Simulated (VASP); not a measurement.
# Pb2F4 in VASP: single point with PBE

Aim: the single point of Pb2F4 with PBE.

Everything below comes from runs of VASP 6.6.1. Logs are shortened: lines on timing, memory, paths and dates and some standing lists are left out, and cuts for length are marked.

### Step 1. The cell of the first run

The cell holds a molecule in a box, 6 atoms: a = 11.660 Å, b = 11.250 Å, c = 12.610 Å, α = 90.00°, β = 90.00°, γ = 90.00°.

### Step 2. Single point, PBE

The input, INCAR:

```
SYSTEM = PbF2
PREC = Accurate ; ENCUT = 1010
EDIFF = 1E-6 ; ISMEAR = 0
SIGMA = 0.01 ; LREAL = .False.
LASPH = .True. ; NELM = 120
ALGO = Normal ; ISIF = 2
LWAVE = .False. ; LCHARG = .True.
GGA = PE ; LELF = .True.
LVHAR = .True. ; NBANDS = 37
GGA_COMPAT = .False. ; NELMDL = -8
```

The input, KPOINTS:

```
regular mesh
0
Gamma
  1 1 1
  0 0 0
```

The input, POSCAR:

```
PbF2
1.0
   11.6600000000      0.0000000000      0.0000000000
    0.0000000000     11.2500000000      0.0000000000
    0.0000000000      0.0000000000     12.6100000000
Pb F
2 4
Direct
    0.4998482000      0.4180417800      0.6429746200
    0.4998482000      0.4180417800      0.3568596400
    0.6137615800      0.4000000000      0.4999167300
    0.3859348200      0.4000000000      0.4999167300
    0.4998482000      0.6000675600      0.6362704200
    0.4998482000      0.6000675600      0.3635638400
```

Potentials or basis: VASP PAW PBE potentials, release 64 (Pb_d, F_h).

The run is started by

```sh
$ cat potpaw_PBE.64/Pb_d/POTCAR potpaw_PBE.64/F_h/POTCAR > POTCAR
$ mpirun -np 1 vasp_gam > vasp.out
```

OUTCAR:

```text
SYSTEM = PbF2
   PREC = Accurate
   ENCUT = 1010
   EDIFF = 1E-6
   ISMEAR = 0
   LREAL = .False.
   LASPH = .True.
   NELM = 120
   ISIF = 2
   GGA = PE
   NELMDL = -8

 ion  position               nearest neighbor table
   1  0.500  0.418  0.643-   5 2.05   4 2.25   3 2.25   2 3.61
   2  0.500  0.418  0.357-   6 2.05   4 2.25   3 2.25   1 3.61
   3  0.614  0.400  0.500-   2 2.25   1 2.25
   4  0.386  0.400  0.500-   2 2.25   1 2.25
   5  0.500  0.600  0.636-   1 2.05
   6  0.500  0.600  0.364-   2 2.05

  LATTYP: Found a simple orthorhombic cell.
 ALAT       =    11.2500000000
 B/A-ratio  =     1.0364444444
 C/A-ratio  =     1.1208888889

  Lattice vectors:

 A1 = (   0.0000000000, -11.2500000000,   0.0000000000)
 A2 = (  11.6600000000,   0.0000000000,   0.0000000000)
 A3 = (   0.0000000000,   0.0000000000,  12.6100000000)

Analysis of symmetry for initial positions (statically):
=====================================================================
 Subroutine PRICEL returns:
 Original cell was already a primitive cell.

 Routine SETGRP: Setting up the symmetry group for a
 simple orthorhombic supercell.

 Subroutine GETGRP returns: Found  4 space group operations
 (whereof  1 operations were pure point group operations)
 out of a pool of  8 trial point group operations.

The static configuration has the point symmetry C_1 .
 The point group associated with its full space group is C_2v.

Analysis of symmetry for dynamics (positions and initial velocities):
=====================================================================
 Subroutine PRICEL returns:
 Original cell was already a primitive cell.

 Routine SETGRP: Setting up the symmetry group for a
 simple orthorhombic supercell.

 Subroutine GETGRP returns: Found  4 space group operations
 (whereof  1 operations were pure point group operations)
 out of a pool of  8 trial point group operations.

The dynamic configuration has the point symmetry C_1 .
 The point group associated with its full space group is C_2v.

 Subroutine INISYM returns: Found  4 space group operations
 (whereof  1 operations are pure point group operations),
 and found     1 'primitive' translations

----------------------------------------------------------------------------------------

                                     Primitive cell

  volume of cell :    1654.1167

  direct lattice vectors                    reciprocal lattice vectors
    11.660000000  0.000000000  0.000000000     0.085763293  0.000000000  0.000000000
     0.000000000 11.250000000  0.000000000     0.000000000  0.088888889  0.000000000
     0.000000000  0.000000000 12.610000000     0.000000000  0.000000000  0.079302141

  length of vectors
    11.660000000 11.250000000 12.610000000     0.085763293  0.088888889  0.079302141

  position of ions in fractional coordinates (direct lattice)
     0.499848200  0.418041780  0.642974620
     0.499848200  0.418041780  0.356859640
     0.613761580  0.400000000  0.499916730
     0.385934820  0.400000000  0.499916730
     0.499848200  0.600067560  0.636270420
     0.499848200  0.600067560  0.363563840

  ion indices of the primitive-cell ions
   primitive index   ion index
                 1           1
                 2           2
                 3           3
                 4           4
                 5           5
                 6           6

----------------------------------------------------------------------------------------

 KPOINTS: regular mesh

Automatic generation of k-mesh.
 Grid dimensions read from file:
 generate k-points for:    1    1    1

 Generating k-lattice:

  Cartesian coordinates                     Fractional coordinates (reciprocal lattice)
     0.085763293  0.000000000  0.000000000     1.000000000  0.000000000  0.000000000
     0.000000000  0.088888889  0.000000000     0.000000000  1.000000000  0.000000000
     0.000000000  0.000000000  0.079302141     0.000000000  0.000000000  1.000000000

  Length of vectors
     0.085763293  0.088888889  0.079302141

  Shift w.r.t. Gamma in fractional coordinates (k-lattice)
     0.000000000  0.000000000  0.000000000

 Subroutine IBZKPT returns following result:
 ===========================================

 Found      1 irreducible k-points:

 Following reciprocal coordinates:
            Coordinates               Weight
  0.000000  0.000000  0.000000      1.000000
   k-points           NKPTS =      1   k-points in BZ     NKDIM =      1   number of bands    NBANDS=     37
   number of dos      NEDOS =    301   number of ions     NIONS =      6
   total plane-waves  NPLWV = ******
   dimension x,y,z NGX =   126 NGY =  120 NGZ =  140
   dimension x,y,z NGXF=   252 NGYF=  240 NGZF=  280
   ions per type =               2   4
   NGX,Y,Z   is equivalent  to a cutoff of  17.96, 17.73, 18.46 a.u.
   NGXF,Y,Z  is equivalent  to a cutoff of  35.93, 35.47, 36.91 a.u.
 SYSTEM =  PbF2
   PREC   = accura    normal or accurate (medium, high low for compatibility)
   ISTART =      0    job   : 0-new  1-cont  2-samecut
   ICHARG =      2    charge: 1-file 2-atom 10-const
   ISPIN  =      1    spin polarized calculation?
   LNONCOLLINEAR =      F non collinear calculations
   LSORBIT =      F    spin-orbit coupling
   LASPH  =      T    aspherical Exc in radial PAW
   ENCUT  = 1010.0 eV  74.23 Ry    8.62 a.u.  30.21 29.15 32.68*2*pi/ulx,y,z
   NELM   =    120;   NELMIN=  2; NELMDL= -8     # of ELM steps
   EDIFF  = 0.1E-05   stopping-criterion for ELM
   LREAL  =      F    real-space projection
   EDIFFG = 0.1E-04   stopping-criterion for IOM
   NSW    =      0    number of steps for IOM
   IBRION =     -1    ionic relax: 0-MD 1-quasi-New 2-CG
   NFREE  =      0    steps in history (QN), initial steepest desc. (CG)
   ISIF   =      2    stress and relaxation
   ISYM   =      2    0-nonsym 1-usesym 2-fastsym
   POTIM  = 0.5000    time-step for ionic-motion
   TEBEG  =    0.0;   TEEND  =   0.0 temperature during run
   PSTRESS=    0.0 pullay stress
   NELECT =      56.0000    total number of electrons
   NUPDOWN=      -1.0000    fix difference up-down
   EMIN   =  10.00;   EMAX   =-10.00  energy-range for DOS
   EFERMI =   0.00;   METHOD = LEGACY
   ISMEAR =     0;   SIGMA  =   0.01  broadening in eV -4-tet -1-fermi 0-gaus
   EFERMI_NEDOS =   21; number of points for ismear=-14 and -15
   IALGO  =     38    algorithm
   IMIX   =      4    mixing-type and parameters
     AMIX     =   0.40;   BMIX     =  1.00
     AMIX_MAG =   1.60;   BMIX_MAG =  1.00
  volume/ion in A,a.u.               =     275.69      1860.42
  Fermi-wavevector in a.u.,A,eV,Ry     =   0.529601  1.000801  3.816124  0.280477
  Thomas-Fermi vector in A             =   1.551773
   LORBIT       =      0    0 simple, 1 ext, 2 COOP (PROOUT), +10 PAW based schemes
   GGA     = PE    functional components
   LHFCALC =     F    Hartree Fock is set to
   AEXX    =    0.0000 exact exchange contribution
   IVDW    =     0    specifies the selected vdW correction
   LEPSILON=     F    determine dielectric tensor
   LRPA    =     F    only Hartree local field effects (RPA)
 non-spin polarized calculation
 Gauss-broadening in eV      SIGMA  =   0.01
  energy-cutoff  :     1010.00
  volume of cell :     1654.12
 maximum number of plane-waves:     60298
 NGX is ok and might be reduce to   126

 number of electron      56.0000006 magnetization

 Free energy of the ion-electron system (eV)
  ---------------------------------------------------
  ext. energy  EPLUGINS =         0.00000000
  ---------------------------------------------------
  free energy    TOTEN  =       -26.33363050 eV

  energy without entropy =      -26.33363050  energy(sigma->0) =      -26.33363050

 E-fermi :  -6.6973     XC(G=0):  -1.1655

 val. band max:       -6.7845618251   @ k =   0.0000   0.0000   0.0000
 cond. band min:      -2.1671952884   @ k =   0.0000   0.0000   0.0000
 fundamental gap:      4.6173665367
 Fermi energy:        -6.6972775033

 k-point     1 :       0.0000    0.0000    0.0000
  band No.  band energies     occupation
      1     -27.7816      2.00000
      2     -27.5243      2.00000
      3     -26.4633      2.00000
      4     -26.4468      2.00000
      5     -21.2645      2.00000
      6     -21.2251      2.00000
[... 29 lines left out ...]
     36       1.2436      0.00000
     37       1.3170      0.00000

------------------------ aborting loop because EDIFF is reached ----------------------------------------

  FORCE on cell =-STRESS in cart. coord.  units (eV):
  Direction    XX          YY          ZZ          XY          YZ          ZX
  --------------------------------------------------------------------------------------
  -------------------------------------------------------------------------------------
  Total        0.9078313      1.0364315      1.1956511      0.0000000      0.0000000      0.0000000
  in kB        0.8793253      1.0038875      1.1581075      0.0000000      0.0000000      0.0000000
  external PRESSURE =       1.0137735 kB  Pullay stress =       0.0000000 kB

 VOLUME and BASIS-vectors are now :
 -----------------------------------------------------------------------------
  energy-cutoff  :     1010.00
  volume of cell :     1654.12
      direct lattice vectors                 reciprocal lattice vectors
    11.660000000  0.000000000  0.000000000     0.085763293  0.000000000  0.000000000
     0.000000000 11.250000000  0.000000000     0.000000000  0.088888889  0.000000000
     0.000000000  0.000000000 12.610000000     0.000000000  0.000000000  0.079302141

 POSITION                                       TOTAL-FORCE (eV/Angst)
 -----------------------------------------------------------------------------------
      5.82823      4.70297      8.10791        -0.000000     -0.240840      0.248903
      5.82823      4.70297      4.50000        -0.000000     -0.240840     -0.248903
      7.15646      4.50000      6.30395         0.359123     -0.054034      0.000000
      4.50000      4.50000      6.30395        -0.359123     -0.054034      0.000000
      5.82823      6.75076      8.02337         0.000000      0.294874      0.090131
      5.82823      6.75076      4.58454         0.000000      0.294874     -0.090131
 -----------------------------------------------------------------------------------
    total drift:                               -0.000027      0.000142      0.033839

  FREE ENERGIE OF THE ION-ELECTRON SYSTEM (eV)
  ---------------------------------------------------
  free  energy   TOTEN  =       -26.3336305003 eV

  energy  without entropy=      -26.3336305003  energy(sigma->0) =      -26.33363050
```

Wall time 19 min (1 thread of Intel Xeon Platinum 8259CL at 2.50GHz (Skylake/Cascade Lake), shared host); peak memory 2.8 GiB.

Results:

* Free energy: -26.3336 eV
* Largest force: 0.363 eV/Å
* Gap between the frontier levels: 4.62 eV

Forces in eV/Å, atoms in the order of the input:
```
Pb   0.000 -0.241  0.249
Pb   0.000 -0.241 -0.249
F    0.359 -0.054  0.000
F   -0.359 -0.054  0.000
F    0.000  0.295  0.090
F    0.000  0.295 -0.090
```

Levels at points of the mesh, in eV from the valence-band top:
| k point | band 26 | band 27 | band 28 | band 29 | band 30 | band 31 |
| --- | --- | --- | --- | --- | --- | --- |
| (0.00, 0.00, 0.00) | -0.51 | -0.38 | 0.00 | 4.62 | 5.57 | 5.58 |

Caveat: spin-orbit coupling is left out, which moves the levels of the heavy elements.
